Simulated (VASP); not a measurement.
The system is Si4C.

```
Si C
1.0
     2.87103    0.00000    0.00000
    -1.43552    2.48639    0.00000
     0.00000    0.00000    9.23176
Si C
4 1
Cartesian
  0.0000 1.6576 7.9934
  0.0000 1.6576 3.4785
  1.4355 0.8288 1.2384
  1.4355 0.8288 5.7533
  0.0000 0.0000 0.0000
```

The cell was generated, and may not be a known phase.

- Program: VASP 6.6.1
- Task: relaxation of cell and atoms
- Functional: PBE
- Potentials or basis: VASP PAW PBE potentials, release 64 (Si, C)
- Cutoff: 600 eV
- k mesh: 6 × 6 × 2
- Occupations: gaussian, width 0.2 eV
- Spin: no spin polarisation

At the start: pressure -4.7 GPa; volume 13.18 Å³/atom.

Task: Where does the relaxation end?

Result: Over 21 steps the energy falls by 105.3 meV/atom and the volume is 12.33 Å³/atom (-6.4 %); space group P-3m1 (No. 164, to 0.1 Å) before and after.

The path:
```tsv
step	energy change (eV)	largest force (eV/Å)	pressure (GPa)	volume (Å³)
1	0.0000	1.1756	-4.69	65.90
2	-0.1711	2.1261	3.43	62.20
3	-0.2127	1.1414	0.59	63.24
4	-0.3667	1.4188	1.51	62.31
5	-0.3088	1.0752	6.92	59.70
6	-0.4055	0.3966	2.15	61.64
7	-0.4071	0.4025	1.47	61.94
8	-0.4276	0.2370	0.44	62.36
9	-0.4352	0.1064	-0.34	62.71
10	-0.4368	0.1837	-1.56	63.39
11	-0.4224	0.8799	-4.25	64.70
12	-0.4432	0.3457	-2.05	63.66
13	-0.4469	0.6285	-3.29	64.18
14	-0.4486	0.5117	-2.79	63.96
15	-0.4616	0.6179	-2.99	63.87
16	-0.4678	0.7120	-3.09	63.77
17	-0.4863	0.6438	-2.40	63.29
18	-0.5190	0.3764	0.01	61.86
19	-0.5211	0.2786	0.96	61.36
20	-0.5251	0.1530	0.49	61.50
21	-0.5266	0.0323	-0.03	61.66
```

Final structure:
```cif
data_structure
_symmetry_space_group_name_H-M 'P 1'
_symmetry_Int_Tables_number 1
_cell_length_a 2.9604
_cell_length_b 2.9604
_cell_length_c 8.1235
_cell_angle_alpha 90.000
_cell_angle_beta 90.000
_cell_angle_gamma 120.000
_cell_volume 61.66
loop_
_atom_site_label
_atom_site_type_symbol
_atom_site_fract_x
_atom_site_fract_y
_atom_site_fract_z
_atom_site_occupancy
Si1 Si 0.33333 0.66667 0.85560 1
Si2 Si 0.33333 0.66667 0.38538 1
Si3 Si 0.66667 0.33333 0.14441 1
Si4 Si 0.66667 0.33333 0.61462 1
C1 C 0.00000 0.00000 0.00000 1
```

Caveat: the k points lie up to 0.41 Å⁻¹ apart in the final cell, too coarse for converged energies and pressures of a metal; the relaxation stopped at a loose force limit of 0.08 eV/Å, so its end isn't a converged minimum.

Time and hardware: the PBE cell relaxation behind this (5 atoms in its input) took 4.7 min of wall time on one MPI rank of Intel Xeon 8481C. Command: `mpirun -np 1 vasp_std > vasp.out`. The host was shared, so the time is rough.
